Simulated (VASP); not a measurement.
Runs of VASP 6.6.1 on ZnO. The structure is that of space group P6_3mc (No. 186), or close to it. The cells are those of the table. 

```tsv
cell	gap on the mesh (eV)	pressure (GPa)	largest force (eV/Å)
a = 3.101, b = 3.101, c = 5.714 Å, angles 90.0, 90.0, 120.0°, 4 atoms	0.42	(a)	0.58
a = 3.335, b = 3.335, c = 4.942 Å, angles 90.0, 90.0, 120.0°, 4 atoms	(b)	-4.7	0.94
a = 3.381, b = 3.381, c = 4.808 Å, angles 90.0, 90.0, 120.0°, 4 atoms	0.73	-2.6	1.64
a = 3.291, b = 3.291, c = 5.075 Å, angles 90.0, 90.0, 120.0°, 4 atoms	0.78	-5.9	0.42
a = 3.430, b = 3.430, c = 4.671 Å, angles 90.0, 90.0, 120.0°, 4 atoms	0.73	0.5	2.61
```

Alike in all rows: task single point; level LDA; potentials or basis VASP PAW LDA potentials, release 64 (Zn, O); no spin polarisation; k mesh 7 × 7 × 4; cutoff (eV) 600; smearing gaussian 0.05 eV.

Problem. Fill in the values left out.

Solution. (a) -2.9; (b) 0.75.

Caveats: semilocal functionals underestimate gaps, and a narrow one can read as zero; forces of over 1 eV/Å act on the atoms, so gaps and moduli don't describe the material at rest (at least some runs); the stress differs along the axes, from -20 to 6 GPa (at least some runs); the stress differs along the axes, from -12 to 9 GPa (at least some runs); the stress differs along the axes, from -13 to 19 GPa (at least some runs); the stress differs along the axes, from -9 to 1 GPa (at least some runs); the stress differs along the axes, from -15 to 31 GPa (at least some runs).

Timing: 5 timed runs behind this (LDA single point; inputs of 4 atoms) needed 23 to 50 s of wall time each (median 36 s), on one MPI rank of Intel Xeon (Emerald Rapids) or Intel Xeon 8481C. Launch command: `mpirun -np 1 vasp_std > vasp.out`. The hosts were shared with other jobs.
